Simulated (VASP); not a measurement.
Input of a VASP 6.6.1 run:

The input INCAR:

```
SYSTEM = Zn2O
ALGO     = Normal         ! electronic algorithm
EDIFF    = 1E-7           ! SCF threshold, eV
EDIFFG   = -0.04          ! ionic threshold
ENCUT    = 600            ! plane-wave cutoff, eV
GGA      = PE             ! functional
IBRION   = 2              ! ionic algorithm
ISIF     = 3              ! what is computed and relaxed
ISMEAR   = 0              ! smearing method
LASPH    = .True.         ! aspherical terms in the spheres
LCHARG   = .False.        ! write CHGCAR
LREAL    = .False.        ! projectors in reciprocal space
LWAVE    = .False.        ! write WAVECAR
NELM     = 60             ! most SCF steps
NSW      = 90             ! ionic steps
PREC     = Accurate       ! precision mode
SIGMA    = 0.1            ! smearing width, eV
```

KPOINTS

```
k-points
0
Gamma
  6 6 6
  0 0 0
```

File POSCAR:

```
Zn2O
1.0
   -1.9502841423      1.9502841423      4.9022465865
    1.9502841423     -1.9502841423      4.9022465865
    1.9502841423      1.9502841423     -4.9022465865
Zn O
4 2
Direct
    0.2066000000      0.2066000000      0.0000000000
    0.9566000000      0.4566000000      0.5000000000
    0.5434000000      0.0434000000      0.5000000000
    0.7934000000      0.7934000000      0.0000000000
    0.0000000000      0.0000000000      0.0000000000
    0.7500000000      0.2500000000      0.5000000000
```

Potentials or basis: VASP PAW PBE potentials, release 64 (Zn, O).

Run with:

```console
$ cat potpaw_PBE.64/Zn/POTCAR potpaw_PBE.64/O/POTCAR > POTCAR
$ mpirun -np 1 vasp_std > vasp.out
```

**Question.** Estimate the space group after relaxing (to 0.1 Å).

**Answer.** I4_1/amd (No. 141).

**Question.** Predict the relaxed cell.

**Answer.** a = 4.712 Å, b = 4.712 Å, c = 4.712 Å, α = 118.41°, β = 118.41°, γ = 92.78°.

Forces on the atoms (eV/Å):
```
Zn   0.000  0.000  0.006
Zn   0.000  0.000  0.006
Zn   0.000  0.000 -0.006
Zn   0.000  0.000 -0.006
O    0.000  0.000  0.000
O    0.000  0.000  0.000
```

Caveat: a cell axis changed by over 15 % at a fixed basis, so the end point is rough.

The PBE cell relaxation behind this (6 atoms in its input) took 58 min on one MPI rank of Intel Xeon 6975P-C (Granite Rapids). The host was shared with other jobs, which can slow a run.
